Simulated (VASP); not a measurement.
# CdIn15O24 (a cell with a defect) in VASP: further runs, part 2 of 2

VASP 6.6.1. Earlier steps stand in the parts before.

**3. Electric field gradients, PBE, collinear spin**

Contents of INCAR:

```
SYSTEM = CdIn15O24
ALGO = Normal
EDIFF = 1E-8
ENCUT = 520
GGA = PE
ISIF = 2
ISMEAR = -1
ISPIN = 2
LASPH = .TRUE.
LCHARG = .FALSE.
LEFG = .TRUE.
LORBIT = 11
LREAL = Auto
LUSENCCL = .FALSE.
LWAVE = .FALSE.
MAGMOM = 1 0 0 0 0 0 0 0 0 0 0 0 0 0 0 0 0 0 0 0 0 0 0 0 0 0 0 0 0 0 0 0 0 0 0 0 0 0 0 0
NBANDS = 206
NELM = 150
PREC = Accurate
SIGMA = 0.01
```

Contents of KPOINTS:

```
k-points
0
G
  3 3 3
  0 0 0
```

Contents of POSCAR:

```
CdIn15O24
1.0
   -5.4870000000     -3.1679209270      4.8366666667
    5.4870000000     -3.1679209270      4.8366666667
    0.0000000000      6.3358418540      4.8366666667
Cd In O
1 15 24
Direct
    0.3573100000      0.3573100000      0.3573100000
    0.8573100000      0.8573100000      0.3573100000
    0.8573100000      0.3573100000      0.8573100000
    0.3573100000      0.8573100000      0.8573100000
    0.1426900000      0.1426900000      0.1426900000
    0.6426900000      0.6426900000      0.1426900000
    0.6426900000      0.1426900000      0.6426900000
    0.1426900000      0.6426900000      0.6426900000
    0.6426900000      0.6426900000      0.6426900000
    0.1426900000      0.1426900000      0.6426900000
    0.1426900000      0.6426900000      0.1426900000
    0.6426900000      0.1426900000      0.1426900000
    0.8573100000      0.8573100000      0.8573100000
    0.3573100000      0.3573100000      0.8573100000
    0.3573100000      0.8573100000      0.3573100000
    0.8573100000      0.3573100000      0.3573100000
    0.6010000000      0.3990000000      0.7500000000
    0.1010000000      0.8990000000      0.7500000000
    0.1010000000      0.3990000000      0.2500000000
    0.6010000000      0.8990000000      0.2500000000
    0.7500000000      0.6010000000      0.3990000000
    0.2500000000      0.1010000000      0.3990000000
    0.2500000000      0.6010000000      0.8990000000
    0.7500000000      0.1010000000      0.8990000000
    0.3990000000      0.7500000000      0.6010000000
    0.8990000000      0.2500000000      0.6010000000
    0.8990000000      0.7500000000      0.1010000000
    0.3990000000      0.2500000000      0.1010000000
    0.3990000000      0.6010000000      0.2500000000
    0.8990000000      0.1010000000      0.2500000000
    0.8990000000      0.6010000000      0.7500000000
    0.3990000000      0.1010000000      0.7500000000
    0.2500000000      0.3990000000      0.6010000000
    0.7500000000      0.8990000000      0.6010000000
    0.7500000000      0.3990000000      0.1010000000
    0.2500000000      0.8990000000      0.1010000000
    0.6010000000      0.2500000000      0.3990000000
    0.1010000000      0.7500000000      0.3990000000
    0.1010000000      0.2500000000      0.8990000000
    0.6010000000      0.7500000000      0.8990000000
```

Potentials or basis: VASP PAW PBE potentials, release 64 (Cd, In_d, O).

On the command line:

```sh
$ cat potpaw_PBE.64/Cd/POTCAR potpaw_PBE.64/In_d/POTCAR potpaw_PBE.64/O/POTCAR > POTCAR
$ mpirun -np 1 vasp_std > vasp.out
```

OUTCAR:

```text
SYSTEM = CdIn15O24
   EDIFF = 1E-8
   ENCUT = 520
   GGA = PE
   ISIF = 2
   ISMEAR = -1
   ISPIN = 2
   LASPH = .TRUE.
   LORBIT = 11
   LREAL = Auto
   NELM = 150
   PREC = Accurate

 ion  position               nearest neighbor table
   1  0.357  0.357  0.357-  33 2.12  29 2.12  37 2.12  28 2.26  22 2.26  19 2.26   5 3.11  10 3.24
                            11 3.24  12 3.24   6 3.61   8 3.61   7 3.61
   2  0.857  0.857  0.357-  34 2.12  30 2.12  38 2.12  27 2.26  21 2.26  20 2.26   6 3.11   9 3.24
                            11 3.24  12 3.24   5 3.61   8 3.61   7 3.61  13 3.99  13 3.99  16 3.99
   3  0.857  0.357  0.857-  35 2.12  31 2.12  39 2.12  26 2.26  24 2.26  17 2.26   7 3.11  12 3.24
                            10 3.24   9 3.24   8 3.61   6 3.61   5 3.61  16 3.99  16 3.99  13 3.99
   4  0.357  0.857  0.857-  36 2.12  32 2.12  40 2.12  25 2.26  23 2.26  18 2.26   8 3.11  11 3.24
                            10 3.24   9 3.24   7 3.61   6 3.61   5 3.61  15 3.99  15 3.99  13 3.99
   5  0.143  0.143  0.143-  39 2.12  30 2.12  36 2.12  28 2.26  22 2.26  19 2.26   1 3.11  14 3.24
                            15 3.24  16 3.24   2 3.61   4 3.61   3 3.61  10 3.99  10 3.99  11 3.99
   6  0.643  0.643  0.143-  40 2.12  29 2.12  35 2.12  27 2.26  21 2.26  20 2.26   2 3.11  13 3.24
                            15 3.24  16 3.24   1 3.61   4 3.61   3 3.61   9 3.99   9 3.99  11 3.99
   7  0.643  0.143  0.643-  37 2.12  32 2.12  34 2.12  26 2.26  24 2.26  17 2.26   3 3.11  16 3.24
                            14 3.24  13 3.24   4 3.61   2 3.61   1 3.61  12 3.99  12 3.99  10 3.99
   8  0.143  0.643  0.643-  38 2.12  31 2.12  33 2.12  25 2.26  23 2.26  18 2.26   4 3.11  15 3.24
                            14 3.24  13 3.24   3 3.61   2 3.61   1 3.61  11 3.99  11 3.99  10 3.99
   9  0.643  0.643  0.643-  21 2.12  17 2.12  25 2.12  34 2.26  40 2.26  31 2.26  13 3.11   2 3.24
                             4 3.24   3 3.24  14 3.61  15 3.61  16 3.61   6 3.99   6 3.99   8 3.99
  10  0.143  0.143  0.643-  22 2.12  18 2.12  26 2.12  33 2.26  39 2.26  32 2.26  14 3.11   1 3.24
[... 35 lines left out ...]
  39  0.101  0.250  0.899-   5 2.12   3 2.12  10 2.26  14 2.26
  40  0.601  0.750  0.899-   6 2.12   4 2.12   9 2.26  13 2.26

  LATTYP: Found a trigonal (rhomboedric) cell.
 ALAT       =     7.9709620777
 COS(alpha) =     0.0522835256

  Lattice vectors:

 A1 = (  -5.4870000000,  -3.1679209270,   4.8366666667)
 A2 = (   5.4870000000,  -3.1679209270,   4.8366666667)
 A3 = (   0.0000000000,   6.3358418540,   4.8366666667)

Analysis of symmetry for initial positions (statically):
=====================================================================
 Subroutine PRICEL returns:
 Original cell was already a primitive cell.

 Routine SETGRP: Setting up the symmetry group for a
 trigonal (rhombohedral) supercell.

 Subroutine GETGRP returns: Found  3 space group operations
 (whereof  3 operations were pure point group operations)
 out of a pool of 12 trial point group operations.

The static configuration has the point symmetry C_3 .

Analysis of symmetry for dynamics (positions and initial velocities):
=====================================================================
 Subroutine PRICEL returns:
 Original cell was already a primitive cell.

 Routine SETGRP: Setting up the symmetry group for a
 trigonal (rhombohedral) supercell.

[... 2519 lines left out ...]
  --------------------------------------------------------------------------------------
  -------------------------------------------------------------------------------------
  Total       32.2274370     32.2274370     26.5022587      0.0000001     -0.0000000      0.0000000
  in kB      102.3598521    102.3598521     84.1757065      0.0000003     -0.0000000      0.0000000
  external PRESSURE =      96.2984702 kB  Pullay stress =       0.0000000 kB

 VOLUME and BASIS-vectors are now :
 -----------------------------------------------------------------------------
  energy-cutoff  :      520.00
  volume of cell :      504.44
      direct lattice vectors                 reciprocal lattice vectors
    -5.487000000 -3.167920927  4.836666667    -0.091124476 -0.052610741  0.068917988
     5.487000000 -3.167920927  4.836666667     0.091124476 -0.052610741  0.068917988
     0.000000000  6.335841854  4.836666667     0.000000000  0.105221482  0.068917988

 POSITION                                       TOTAL-FORCE (eV/Angst)
 -----------------------------------------------------------------------------------
      0.00000      0.00000      5.18457         0.000000     -0.000000      0.014105
      0.00000     -3.16792     10.02123        -0.009534      0.062439     -0.014553
     -2.74350      1.58396     10.02123         0.058841     -0.022963     -0.014553
      2.74350      1.58396     10.02123        -0.049307     -0.039476     -0.014553
      0.00000      0.00000      2.07043         0.000000     -0.000000      0.276288
      0.00000     -3.16792      6.90710         0.034524      0.143383     -0.078583
[... 32 lines left out ...]
      0.81756      4.58398      6.04583        -0.061767     -0.098271     -0.005569
      0.81756      1.41606     10.88250        -0.063368     -0.144962      0.009845
 -----------------------------------------------------------------------------------
    total drift:                               -0.000000     -0.000000     -0.008513

  FREE ENERGIE OF THE ION-ELECTRON SYSTEM (eV)
  ---------------------------------------------------
  free  energy   TOTEN  =      -216.1800606587 eV

  energy  without entropy=     -216.1746925688  energy(sigma->0) =     -216.17737661

 Electric field gradients (V/A^2)
---------------------------------------------------------------------
 ion       V_xx      V_yy      V_zz      V_xy      V_xz      V_yz
---------------------------------------------------------------------
   1     -17.036   -17.036    34.072     0.000     0.000     0.000
   2     -23.012   -22.526    45.538    -0.339     0.454    -0.149
   3     -22.353   -23.184    45.538    -0.041    -0.356    -0.319
   4     -22.941   -22.597    45.538     0.380    -0.098     0.468
   5     -23.095   -23.095    46.189    -0.000    -0.000     0.000
   6     -23.754   -22.866    46.620    -1.911     1.557     0.461
[... 32 lines left out ...]
  39       4.008    15.045   -19.054     2.730   -33.593    19.004
  40       7.083     9.278   -16.361     2.206   -33.582    19.191
---------------------------------------------------------------------

 Electric field gradients after diagonalization (V/A^2)
 (convention: |V_zz| > |V_xx| > |V_yy|)
----------------------------------------------------------------------
 ion       V_xx      V_yy      V_zz     asymmetry (V_yy - V_xx)/ V_zz
----------------------------------------------------------------------
   1     -17.036   -17.036    34.072       0.000
   2     -23.188   -22.353    45.541       0.018
   3     -23.188   -22.353    45.541       0.018
   4     -23.188   -22.353    45.541       0.018
   5     -23.095   -23.095    46.189       0.000
   6     -25.304   -21.353    46.657       0.085
[... 32 lines left out ...]
  39      33.358    14.389   -47.748       0.397
  40      34.906    10.637   -45.543       0.533
----------------------------------------------------------------------

           NMR quadrupolar parameters

 Cq : quadrupolar parameter    Cq=e*Q*V_zz/h
 eta: asymmetry parameters     (V_yy - V_xx)/ V_zz
 Q  : nuclear electric quadrupole moment in mb (millibarn)
----------------------------------------------------------------------
 ion       Cq(MHz)       eta       Q (mb)
----------------------------------------------------------------------
   1       0.082       0.000       1.000
   2       0.110       0.018       1.000
   3       0.110       0.018       1.000
   4       0.110       0.018       1.000
   5       0.112       0.000       1.000
   6       0.113       0.085       1.000
[... 32 lines left out ...]
  39      -0.115       0.397       1.000
  40      -0.110       0.533       1.000
----------------------------------------------------------------------

 total charge

# of ion       s       p       d       tot
------------------------------------------
    1        0.366   0.370   9.606  10.342
    2        0.645   0.659  10.070  11.374
    3        0.645   0.659  10.070  11.374
    4        0.645   0.659  10.070  11.374
    5        0.644   0.657  10.068  11.369
    6        0.646   0.659  10.070  11.374
[... 32 lines left out ...]
   39        1.565   3.450   0.000   5.015
   40        1.564   3.454   0.000   5.018
--------------------------------------------------
tot         47.606  92.974 160.646 301.226

 magnetization (x)

# of ion       s       p       d       tot
------------------------------------------
    1       -0.008  -0.004   0.125   0.113
    2       -0.001  -0.000   0.001  -0.000
    3       -0.001  -0.000   0.001  -0.000
    4       -0.001  -0.000   0.001  -0.000
    5       -0.002  -0.001   0.003  -0.001
    6       -0.001  -0.001   0.001  -0.001
[... 32 lines left out ...]
   39        0.000   0.021   0.000   0.021
   40       -0.000   0.003   0.000   0.003
--------------------------------------------------
tot         -0.014   0.733   0.149   0.868
```

Run time: 8.1 min. Hardware: 1 × NVIDIA H100 80GB with 1 thread of Intel Xeon Platinum 8481C at 2.70GHz (Sapphire Rapids), shared host; peak memory 1.9 GiB.

Results:

```
Free energy                                           : -216.1801 eV
Pressure                                              : 9.6 GPa
Largest force                                         : 1.083 eV/Å
Band gap on the k mesh                                : zero (filled and empty bands overlap)
Net moment                                            : 1.00 μB per cell
Site moments                                          : Cd +0.11; In -0.00, +0.00 (each value once); O +0.00, +0.10, +0.01, +0.11, +0.02 (each value once) μB
Largest electric field gradient by atom               : Cd +34.1; In +45.5, +46.2, +46.7, +46.6, +45.0, +45.7, +45.9 (each value once); O -45.8, -44.7, -42.8, -45.3, -52.8, -47.7, -45.5, -42.5 (each value once) V/Å²
Valence electrons inside the program's atomic spheres : Cd 10.34; In 11.37, 11.38 (each value once); O 5.02, 5.00, 4.99, 5.01 (each value once)
```

Forces on the atoms (eV/Å):
```
Cd   0.000  0.000  0.014
In  -0.010  0.062 -0.015
In   0.059 -0.023 -0.015
In  -0.049 -0.039 -0.015
In   0.000  0.000  0.276
In   0.035  0.143 -0.079
In   0.107 -0.102 -0.079
In  -0.141 -0.042 -0.079
In   0.000  0.000 -0.106
In   0.020 -0.200  0.042
In  -0.183  0.082  0.042
In   0.163  0.117  0.042
In   0.000  0.000 -0.019
In   0.015 -0.108 -0.012
In  -0.101  0.041 -0.012
In   0.086  0.067 -0.012
O   -0.169  0.017  0.050
O   -0.128  0.005  0.014
O    0.295  0.022 -0.474
O   -0.152 -0.036  0.026
O    0.069 -0.155  0.050
O   -0.167  0.244 -0.474
O    0.107 -0.113  0.026
O    0.060 -0.113  0.014
O    0.099  0.138  0.050
O    0.045  0.149  0.026
O    0.068  0.109  0.014
O   -0.128 -0.266 -0.474
O    0.712 -0.723  0.381
O    0.116 -0.004 -0.006
O    0.157  0.018  0.010
O    0.117  0.074  0.007
O    0.270  0.978  0.381
O   -0.094  0.127  0.010
O   -0.123  0.064  0.007
O   -0.054  0.103 -0.006
O   -0.982 -0.255  0.381
O    0.006 -0.139  0.007
O   -0.062 -0.098 -0.006
O   -0.063 -0.145  0.010
```

Levels at points of the mesh, in eV from the Fermi level:
Spin up:
| k point | band 172 | band 173 | band 174 | band 175 | band 176 | band 177 | band 178 | band 179 | band 180 | band 181 |
| --- | --- | --- | --- | --- | --- | --- | --- | --- | --- | --- |
| (0.00, 0.00, 0.00) | -0.46 | -0.44 | -0.44 | -0.16 | -0.16 | 0.98 | 4.82 | 4.82 | 4.90 | 5.14 |
Spin down:
```
           k point  band 172  band 173  band 174  band 175  band 176  band 177  band 178  band 179
(0.00, 0.00, 0.00)     -0.41     -0.41     -0.40      0.11      0.11      0.99      4.85      4.85
```

Electric field gradients, principal values (V/Å²):
| atom | least | middle | greatest (by size) |
| --- | --- | --- | --- |
| 1 Cd | -17.036 | -17.036 | 34.072 |
| 2 In | -22.353 | -23.188 | 45.541 |
| 3 In | -22.353 | -23.188 | 45.541 |
| 4 In | -22.353 | -23.188 | 45.541 |
| 5 In | -23.095 | -23.095 | 46.189 |
| 6 In | -21.353 | -25.304 | 46.657 |
| 7 In | -21.353 | -25.304 | 46.657 |
| 8 In | -21.353 | -25.304 | 46.657 |
| 9 In | -23.287 | -23.287 | 46.573 |
| 10 In | -20.962 | -24.011 | 44.974 |
| 11 In | -20.962 | -24.011 | 44.974 |
| 12 In | -20.962 | -24.011 | 44.974 |
| 13 In | -22.842 | -22.842 | 45.684 |
| 14 In | -20.449 | -25.490 | 45.939 |
| 15 In | -20.449 | -25.490 | 45.939 |
| 16 In | -20.449 | -25.490 | 45.939 |
| 17 O | 10.474 | 35.310 | -45.785 |
| 18 O | 9.808 | 34.844 | -44.651 |
| 19 O | 11.370 | 31.389 | -42.759 |
| 20 O | 9.309 | 35.984 | -45.293 |
| 21 O | 10.474 | 35.310 | -45.785 |
| 22 O | 11.370 | 31.389 | -42.759 |
| 23 O | 9.309 | 35.984 | -45.293 |
| 24 O | 9.808 | 34.844 | -44.651 |
| 25 O | 10.474 | 35.310 | -45.785 |
| 26 O | 9.309 | 35.984 | -45.293 |
| 27 O | 9.808 | 34.844 | -44.651 |
| 28 O | 11.370 | 31.389 | -42.759 |
| 29 O | 8.855 | 43.994 | -52.849 |
| 30 O | 14.389 | 33.358 | -47.748 |
| 31 O | 10.637 | 34.906 | -45.543 |
| 32 O | 9.023 | 33.447 | -42.470 |
| 33 O | 8.855 | 43.994 | -52.849 |
| 34 O | 10.637 | 34.906 | -45.543 |
| 35 O | 9.023 | 33.447 | -42.470 |
| 36 O | 14.389 | 33.358 | -47.748 |
| 37 O | 8.855 | 43.994 | -52.849 |
| 38 O | 9.023 | 33.447 | -42.470 |
| 39 O | 14.389 | 33.358 | -47.748 |
| 40 O | 10.637 | 34.906 | -45.543 |

Caveat: without QUAD_EFG the Cq values of the log hold for a quadrupole moment of 1 mb, not for the nuclei; spin-orbit coupling is left out, which moves the levels of the heavy elements.
